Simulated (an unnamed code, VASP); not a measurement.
W: VASP beside the unnamed code

Contents of INCAR:

```
SYSTEM = W
PREC     = Accurate       ! precision mode
ENCUT    = 520            ! plane-wave cutoff, eV
EDIFF    = 1E-6           ! SCF threshold, eV
ISMEAR   = 0              ! smearing method
SIGMA    = 0.15           ! smearing width, eV
LREAL    = .FALSE.        ! projectors in reciprocal space
LASPH    = .TRUE.         ! aspherical terms in the spheres
NELM     = 60             ! most SCF steps
ALGO     = Fast           ! electronic algorithm
ISIF     = 2              ! what is computed and relaxed
LWAVE    = .FALSE.        ! write WAVECAR
LCHARG   = .FALSE.        ! write CHGCAR
NBANDS   = 13             ! bands
```

KPOINTS

```
Automatic mesh
0
G
  20 20 20
  0 0 0
```

File POSCAR:

```
W
1.0
   -1.6099457158      1.5367164717      1.5367164717
    1.5367164717     -1.6099457158      1.5367164717
    1.5367164717      1.5367164717     -1.6099457158
W
1
Direct
    0.0000000000      0.0000000000      0.0000000000
```

Input for the unnamed code:

```yaml
crystal:
  lattice:
    - [-1.6099457158, 1.5367164717, 1.5367164717]
    - [1.5367164717, -1.6099457158, 1.5367164717]
    - [1.5367164717, 1.5367164717, -1.6099457158]
  atoms:
    - { symbol: W, position: [0.0, 0.0, 0.0] }
basis:
  ecutwfc: 420
kpoints:
  mp_grid: { grid: [20, 20, 20] }
hamiltonian:
  xc: lda
  pseudopotentials: { kind: paw, paw: { folder: soft_1 } }
scf:
  occupations: { method: gaussian, width: 0.15 }
output:
  forces: true
  stress: true
  eigenvalues: true
  write_density: true
  write_potential: true
  elf: true
  volumetric_format: npy
```

Change from the starting cell: equal engineering shear yz, xz and xy -0.0467, equal normal strain along x, y and z -0.0200.

Alike in both runs: task single point; functional LDA; k mesh 20 × 20 × 20; occupations gaussian, width 0.15 eV; no spin polarisation.

|  | VASP | unnamed code |
| --- | --- | --- |
| version | VASP 6.6.1 | unnamed code |
| potentials or method | VASP PAW LDA potentials, release 64 (W_sv) | scalar-relativistic, plane waves, PAW |
| plane-wave cutoff (eV) | 520 | 420 |
| valence electrons in the cell | 14 | 14 |

|  | VASP | unnamed code | unnamed code less VASP |
| --- | --- | --- | --- |
| gap on the k mesh at the Fermi level (eV) | none | none | - |
| pressure (GPa) | 27.8 | 25.2 | -2.59 |
| traceless stress, the component that is largest in VASP (GPa) | 11.11 | 10.81 | -0.299 |

The unnamed code warns that its potentials were made for another functional, while VASP's fit it. LDA's correlation is that of Perdew and Zunger in VASP and of Perdew and Wang (1992) in the unnamed code. A gap of «none» marks a metal or a gap that the smearing closes.

Spin-orbit coupling is off throughout.

Time and hardware:

- unnamed code: 13 s of wall time on 1 thread of an Arm Neoverse V1, started by `dft run input.yaml --threads 1 --pin off --max-ram 2048MiB --backend cpu --events-out ev --progress --plain --runs-dir out`.

Each time is that of a single run on a host shared with other jobs, which can slow it. A run may also have computed things that aren't shown. The unnamed code was a development build. These times show the scale of the cost.
